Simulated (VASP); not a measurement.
# CmSe2 (Fm-3m) in VASP: further runs

The runs below take CmSe2 through single point, with LDA+U.

All numbers are computed with VASP 6.6.1; they aren't measurements. Logs are shortened: lines on timing, memory, paths and dates and some standing lists are left out, and cuts for length are marked.

### Step 1. The cell of the first run

The structure is cubic, space group Fm-3m (No. 225). The conventional cell has a = 7.497 Å, b = 7.497 Å, c = 7.497 Å, α = 90.00°, β = 90.00°, γ = 90.00°. Cm (site symmetry m-3m) has 8 Se at 3.25 Å within 4.3 Å. Se (site symmetry -43m) has 4 Cm at 3.25 Å and 6 Se at 3.75 Å within 4.3 Å.

### Step 2. Single point, LDA+U, collinear spin

The input, INCAR:

```
  PREC = Accurate
  ENCUT = 500
  EDIFF = 1E-6
  ISMEAR = 0
  SIGMA = 0.05
  LREAL = F
  LASPH = T
  NELM = 200
  ALGO = Normal
  ISIF = 2
  LWAVE = F
  LCHARG = F
  ISPIN = 2
  MAGMOM = 6 0 0
  LORBIT = 11
  LMAXMIX = 6
  LDAU = T
  LDAUTYPE = 2
  LDAUL = 3 -1
  LDAUU = 6 0
  LDAUJ = 0 0
  LDAUPRINT = 1
  NBANDS = 26
  GGA_COMPAT = F
```

The input, KPOINTS:

```
regular mesh
0
Gamma
  3 3 3
```

The input, POSCAR:

```
CmSe2
1.0
    0.0000000000      3.7485451877      3.7485451877
    3.7485451877      0.0000000000      3.7485451877
    3.7485451877      3.7485451877      0.0000000000
Cm Se
1 2
Direct
    0.0000000000      0.0000000000      0.0000000000
    0.2500000000      0.2500000000      0.2500000000
    0.7500000000      0.7500000000      0.7500000000
```

Potentials or basis: VASP PAW LDA potentials, release 64 (Cm, Se).

Run with:

```
> cat potpaw_LDA.64/Cm/POTCAR potpaw_LDA.64/Se/POTCAR > POTCAR
> mpirun -np 1 vasp_std > vasp.out
```

OUTCAR:

```text
PREC = Accurate
   ENCUT = 500
   EDIFF = 1E-6
   ISMEAR = 0
   LREAL = F
   LASPH = T
   NELM = 200
   ISIF = 2
   ISPIN = 2
   LORBIT = 11

 ion  position               nearest neighbor table
   1  0.000  0.000  0.000-
   2  0.250  0.250  0.250-
   3  0.750  0.750  0.750-

  LATTYP: Found a face centered cubic cell.
 ALAT       =     7.4970903754

  Lattice vectors:

 A1 = (   0.0000000000,   3.7485451877,   3.7485451877)
 A2 = (   3.7485451877,   0.0000000000,   3.7485451877)
 A3 = (   3.7485451877,   3.7485451877,   0.0000000000)

Analysis of symmetry for initial positions (statically):
=====================================================================
 Subroutine PRICEL returns:
 Original cell was already a primitive cell.

 Routine SETGRP: Setting up the symmetry group for a
 face centered cubic supercell.

 Subroutine GETGRP returns: Found 48 space group operations
 (whereof 48 operations were pure point group operations)
 out of a pool of 48 trial point group operations.

The static configuration has the point symmetry O_h .

Analysis of symmetry for dynamics (positions and initial velocities):
=====================================================================
 Subroutine PRICEL returns:
 Original cell was already a primitive cell.

 Routine SETGRP: Setting up the symmetry group for a
 face centered cubic supercell.

 Subroutine GETGRP returns: Found 48 space group operations
 (whereof 48 operations were pure point group operations)
 out of a pool of 48 trial point group operations.

The dynamic configuration has the point symmetry O_h .

Analysis of structural, dynamic, and magnetic symmetry:
=====================================================================
 Subroutine PRICEL returns:
 Original cell was already a primitive cell.

 Routine SETGRP: Setting up the symmetry group for a
 face centered cubic supercell.

 Subroutine GETGRP returns: Found 48 space group operations
 (whereof 48 operations were pure point group operations)
 out of a pool of 48 trial point group operations.

The overall configuration has the point symmetry O_h .

 Subroutine INISYM returns: Found 48 space group operations
 (whereof 48 operations are pure point group operations),
 and found     1 'primitive' translations

----------------------------------------------------------------------------------------

                                     Primitive cell

  volume of cell :     105.3460

  direct lattice vectors                    reciprocal lattice vectors
     0.000000000  3.748545188  3.748545188    -0.133385080  0.133385080  0.133385080
     3.748545188  0.000000000  3.748545188     0.133385080 -0.133385080  0.133385080
     3.748545188  3.748545188  0.000000000     0.133385080  0.133385080 -0.133385080

  length of vectors
     5.301243444  5.301243444  5.301243444     0.231029736  0.231029736  0.231029736

  position of ions in fractional coordinates (direct lattice)
[... 111 lines left out ...]
  0.0002 -0.0000  0.9955  0.0000  0.0000  0.0000 -0.0000
  0.0000  0.0000  0.0000  0.9957 -0.0000  0.0000  0.0000
 -0.0000  0.0000  0.0000 -0.0000  0.9955 -0.0000 -0.0002
  0.0000  0.0000  0.0000  0.0000 -0.0000  0.9953  0.0000
 -0.0000  0.0000 -0.0000  0.0000 -0.0002  0.0000  0.9956

spin component  2

  0.0053 -0.0000  0.0015 -0.0000  0.0000 -0.0000 -0.0000
 -0.0000  0.0154  0.0000 -0.0000 -0.0000 -0.0000 -0.0000
  0.0015  0.0000  0.0045 -0.0000  0.0000  0.0000  0.0000
 -0.0000 -0.0000 -0.0000  0.0065 -0.0000 -0.0000  0.0000
  0.0000 -0.0000  0.0000 -0.0000  0.0045 -0.0000 -0.0015
 -0.0000 -0.0000  0.0000 -0.0000 -0.0000  0.0034  0.0000
 -0.0000 -0.0000  0.0000  0.0000 -0.0015  0.0000  0.0053

 occupancies and eigenvectors

  o =  0.0034  v =  0.0000  0.0000  0.0000  0.0000  0.0000  0.0000  0.0000  0.6124  0.0000 -0.7906  0.0000  0.0040  0.0028  0.0031      0.0000  0.0000  0.0000  0.0000  0.0000  0.0000  0.0000  0.0000  0.0000  0.0000  0.0000  0.0000  0.0000  0.0000
  o =  0.0034  v =  0.0000  0.0000  0.0000  0.0000  0.0000  0.0000  0.0000  0.0031 -0.0000 -0.0040  0.0000 -0.7906  0.0005 -0.6124      0.0000  0.0000  0.0000  0.0000  0.0000  0.0000  0.0000  0.0000  0.0000  0.0000  0.0000  0.0000  0.0000  0.0000
  o =  0.0034  v =  0.0000  0.0000  0.0000  0.0000  0.0000  0.0000  0.0000  0.0017  0.0000 -0.0022 -0.0000 -0.0003 -1.0000 -0.0003      0.0000  0.0000  0.0000  0.0000  0.0000  0.0000  0.0000  0.0000  0.0000  0.0000  0.0000  0.0000  0.0000  0.0000
  o =  0.0065  v =  0.0000  0.0000  0.0000  0.0000  0.0000  0.0000  0.0000  0.7905  0.0000  0.6123  0.0086  0.0006 -0.0000 -0.0007      0.0000  0.0000  0.0000  0.0000  0.0000  0.0000  0.0000  0.0000  0.0000  0.0000  0.0000  0.0000  0.0000  0.0000
  o =  0.0065  v =  0.0000  0.0000  0.0000  0.0000  0.0000  0.0000  0.0000  0.0008  0.0000  0.0006 -0.0025 -0.6124  0.0000  0.7906      0.0000  0.0000  0.0000  0.0000  0.0000  0.0000  0.0000  0.0000  0.0000  0.0000  0.0000  0.0000  0.0000  0.0000
  o =  0.0065  v =  0.0000  0.0000  0.0000  0.0000  0.0000  0.0000  0.0000  0.0068 -0.0000  0.0053 -1.0000  0.0015  0.0000 -0.0020      0.0000  0.0000  0.0000  0.0000  0.0000  0.0000  0.0000  0.0000  0.0000  0.0000  0.0000  0.0000  0.0000  0.0000
  o =  0.0154  v =  0.0000  0.0000  0.0000  0.0000  0.0000  0.0000  0.0000  0.0000  1.0000 -0.0000 -0.0000 -0.0000 -0.0000 -0.0000      0.0000  0.0000  0.0000  0.0000  0.0000  0.0000  0.0000  0.0000  0.0000  0.0000  0.0000  0.0000  0.0000  0.0000
  o =  0.9950  v =  0.0000  1.0000 -0.0000  0.0000  0.0000  0.0000  0.0000  0.0000  0.0000  0.0000  0.0000  0.0000  0.0000  0.0000      0.0000  0.0000  0.0000  0.0000  0.0000  0.0000  0.0000  0.0000  0.0000  0.0000  0.0000  0.0000  0.0000  0.0000
  o =  0.9953  v =  0.0000  0.0000  0.0000 -0.0000 -0.1480 -0.9823 -0.1146  0.0000  0.0000  0.0000  0.0000  0.0000  0.0000  0.0000      0.0000  0.0000  0.0000  0.0000  0.0000  0.0000  0.0000  0.0000  0.0000  0.0000  0.0000  0.0000  0.0000  0.0000
  o =  0.9953  v = -0.6124  0.0000  0.7906  0.0000 -0.0000  0.0000 -0.0000  0.0000  0.0000  0.0000  0.0000  0.0000  0.0000  0.0000      0.0000  0.0000  0.0000  0.0000  0.0000  0.0000  0.0000  0.0000  0.0000  0.0000  0.0000  0.0000  0.0000  0.0000
  o =  0.9953  v =  0.0000 -0.0000  0.0000  0.0000  0.7766 -0.1872  0.6015  0.0000  0.0000  0.0000  0.0000  0.0000  0.0000  0.0000      0.0000  0.0000  0.0000  0.0000  0.0000  0.0000  0.0000  0.0000  0.0000  0.0000  0.0000  0.0000  0.0000  0.0000
  o =  0.9957  v =  0.0000  0.0000  0.0000 -0.9940 -0.0668  0.0000  0.0862  0.0000  0.0000  0.0000  0.0000  0.0000  0.0000  0.0000      0.0000  0.0000  0.0000  0.0000  0.0000  0.0000  0.0000  0.0000  0.0000  0.0000  0.0000  0.0000  0.0000  0.0000
  o =  0.9957  v = -0.7906 -0.0000 -0.6124 -0.0000  0.0000 -0.0000  0.0000  0.0000  0.0000  0.0000  0.0000  0.0000  0.0000  0.0000      0.0000  0.0000  0.0000  0.0000  0.0000  0.0000  0.0000  0.0000  0.0000  0.0000  0.0000  0.0000  0.0000  0.0000
  o =  0.9957  v =  0.0000  0.0000 -0.0000  0.1091 -0.6087 -0.0000  0.7859  0.0000  0.0000  0.0000  0.0000  0.0000  0.0000  0.0000      0.0000  0.0000  0.0000  0.0000  0.0000  0.0000  0.0000  0.0000  0.0000  0.0000  0.0000  0.0000  0.0000  0.0000

 number of electron      30.0000003 magnetization       6.8886690

 Free energy of the ion-electron system (eV)
  ---------------------------------------------------
  ext. energy  EPLUGINS =         0.00000000
  ---------------------------------------------------
  free energy    TOTEN  =       -28.19371468 eV

  energy without entropy =      -28.19313259  energy(sigma->0) =      -28.19342363

 E-fermi :   2.6181     XC(G=0):  -8.9250

 val. band max:        2.5510988300   @ k =   0.0000   0.0000   0.0000
 cond. band min:       2.7049563000   @ k =  -0.3333   0.3333   0.0000
 fundamental gap:      0.1538574700
 Fermi energy:         2.6180617031

 spin component 1

 k-point     1 :       0.0000    0.0000    0.0000
  band No.  band energies     occupation
      1     -49.3061      1.00000
      2     -19.1860      1.00000
      3     -19.1860      1.00000
      4     -19.1860      1.00000
      5      -9.4149      1.00000
      6      -8.2478      1.00000
[... 105 lines left out ...]
     25       7.4724      0.00000
     26       9.8461      0.00000
 Fermi energy:         2.6180617031

 spin component 2

 k-point     1 :       0.0000    0.0000    0.0000
  band No.  band energies     occupation
      1     -45.9050      1.00000
      2     -16.7112      1.00000
      3     -16.7112      1.00000
      4     -16.7112      1.00000
      5      -9.4595      1.00000
      6      -8.2825      1.00000
[... 105 lines left out ...]
     25       8.1426      0.00000
     26      10.2959      0.00000

------------------------ aborting loop because EDIFF is reached ----------------------------------------

  FORCE on cell =-STRESS in cart. coord.  units (eV):
  Direction    XX          YY          ZZ          XY          YZ          ZX
  --------------------------------------------------------------------------------------
  -------------------------------------------------------------------------------------
  Total       -7.0094102     -7.0094102     -7.0094102      0.0000000     -0.0000000      0.0000000
  in kB     -106.6040757   -106.6040757   -106.6040757      0.0000000     -0.0000000      0.0000000
  external PRESSURE =    -106.6040757 kB  Pullay stress =       0.0000000 kB

 VOLUME and BASIS-vectors are now :
 -----------------------------------------------------------------------------
  energy-cutoff  :      500.00
  volume of cell :      105.35
      direct lattice vectors                 reciprocal lattice vectors
     0.000000000  3.748545188  3.748545188    -0.133385080  0.133385080  0.133385080
     3.748545188  0.000000000  3.748545188     0.133385080 -0.133385080  0.133385080
     3.748545188  3.748545188  0.000000000     0.133385080  0.133385080 -0.133385080

 POSITION                                       TOTAL-FORCE (eV/Angst)
 -----------------------------------------------------------------------------------
      0.00000      0.00000      0.00000        -0.000000      0.000000     -0.000000
      1.87427      1.87427      1.87427         0.000000      0.000000      0.000000
      5.62282      5.62282      5.62282        -0.000000     -0.000000     -0.000000
 -----------------------------------------------------------------------------------
    total drift:                               -0.000000      0.000000      0.000000

  FREE ENERGIE OF THE ION-ELECTRON SYSTEM (eV)
  ---------------------------------------------------
  free  energy   TOTEN  =       -28.1937146757 eV

  energy  without entropy=      -28.1931325873  energy(sigma->0) =      -28.19342363

 total charge

# of ion       s       p       d       f       tot
--------------------------------------------------
    1        2.143   6.156   0.488   6.998  15.785
    2        1.470   2.268   0.009   0.000   3.747
    3        1.470   2.268   0.009   0.000   3.747
--------------------------------------------------
tot          5.083  10.693   0.506   6.998  23.279

 magnetization (x)

# of ion       s       p       d       f       tot
--------------------------------------------------
    1        0.019  -0.159   0.089   6.910   6.859
    2       -0.002  -0.076   0.001   0.000  -0.078
    3       -0.002  -0.076   0.001   0.000  -0.078
--------------------------------------------------
tot          0.014  -0.312   0.090   6.910   6.703
```

It took 2.6 min on 1 thread of Intel Xeon 8259CL, shared host; peak memory 0.24 GiB.

What came out:

```yaml
Free_energy: -28.1937 eV
Pressure: -10.7 GPa
Net_moment: 6.89 μB per cell
Site_moments: Cm +6.86; Se -0.08 μB
Valence_electrons_inside_the_program's_atomic_spheres: Cm 15.79; Se 3.75
```

Eigenvalues of the final occupation matrices:
```tsv
site	spin	trace	eigenvalues
site 1 f	1	6.97	0.99 1.00 1.00 1.00 1.00 1.00 1.00
site 1 f	2	0.04	0.00 0.00 0.00 0.01 0.01 0.01 0.02
```

Caveat: the k points lie up to 0.48 Å⁻¹ apart; the magnetic or orbital state may not be the lowest; spin-orbit coupling is left out, which moves the levels of the heavy elements.

[end of part 1 of 3]
